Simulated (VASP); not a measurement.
Runs of VASP 6.6.1 on AgCl. The structure is that of space group Cmcm (No. 63), or close to it. The cells are those of the table. 

```csv
cell,gap on the mesh (eV),pressure (GPa),largest force (eV/Å)
"a = 5.784, b = 5.784, c = 3.871 Å, angles 90.0, 90.0, 142.8°, 4 atoms",0.46,4.0,0.04
"a = 5.743, b = 5.743, c = 3.844 Å, angles 90.0, 90.0, 142.8°, 4 atoms",0.46,5.5,0.06
"a = 5.902, b = 5.902, c = 3.950 Å, angles 90.0, 90.0, 142.8°, 4 atoms",0.46,(a),0.02
"a = 5.863, b = 5.863, c = 3.924 Å, angles 90.0, 90.0, 142.8°, 4 atoms",0.46,1.6,0.01
"a = 5.824, b = 5.824, c = 3.898 Å, angles 90.0, 90.0, 142.8°, 4 atoms",0.46,(b),0.02
```

Alike in all rows: task single point; level PBE; potentials or basis VASP PAW PBE potentials, release 64 (Ag, Cl); no spin polarisation; k mesh 8 × 8 × 7; cutoff (eV) 520; smearing fermi-dirac 0.05 eV.

Question: Estimate the missing entries.

Answer: (a) 0.5; (b) 2.7.

Caveats: semilocal functionals underestimate gaps, and a narrow one can read as zero; the cell stands under pressure (at least some runs).

A k mesh can miss the band edges, and the runs leave out spin-orbit coupling on Ag.

Time and hardware: 5 timed runs behind this (PBE single point; inputs of 4 atoms) needed 73 to 92 s of wall time each (median 87 s), on one MPI rank of Intel Xeon 6975P-C (Granite Rapids). Launch command: `mpirun -np 1 vasp_std > vasp.out`. The hosts were shared with other jobs, which can slow a run.
